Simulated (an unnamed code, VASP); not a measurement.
**Li2O in VASP and in the unnamed code**

```xyz
3
Lattice="1.6359 0.9445 2.6665 -1.6359 0.9445 2.6665 0.0000 -1.8889 2.6665" Properties=species:S:1:pos:R:3 pbc="T T T"
Li    0.0000    0.0000    1.9999
Li    0.0000    0.0000    5.9995
O     0.0000    0.0000    0.0000
```

Change from the starting cell: species swapped into the Ba2N type (R-3m, No. 166).

Alike in both runs: functional PBE; k mesh 6 × 6 × 6; occupations gaussian, width 0.15 eV; no spin polarisation.

The unnamed code relaxed the structure, and its values are those at the end. VASP's run is a single point on that final structure, the one shown.

```csv
,VASP,unnamed code
version,VASP 6.6.1,unnamed code
potentials or method,"VASP PAW PBE potentials, release 64 (Li_sv, O), cutoff 750 eV","scalar-relativistic, plane waves, PAW"
valence electrons in the cell,12,12
```

```csv
,VASP,unnamed code,unnamed code less VASP
gap on the k mesh at the Fermi level (eV),4.97,4.98,+0.013
least direct gap on the mesh (eV),5.24,5.24,0.000
pressure (GPa),-0.2,0.1,+0.34
```

Time and hardware:

|  | VASP | unnamed code |
| --- | --- | --- |
| wall time | not given | 15 s |
| run on | 1 core | 1 thread |
| processor | Intel Xeon 8259CL | Arm Neoverse V2 |
| launch command | `mpirun -np 1 vasp_std > vasp.out` | `dft run input.yaml --threads 1 --pin off --max-ram 2560MiB --backend cpu --events-out ev --progress --plain --runs-dir out` |

Each time is that of a single run on a host shared with other jobs, which can slow it. The unnamed code's time covers its whole relaxation, of 17 steps. The unnamed code was a development build. These times show the scale of the cost.
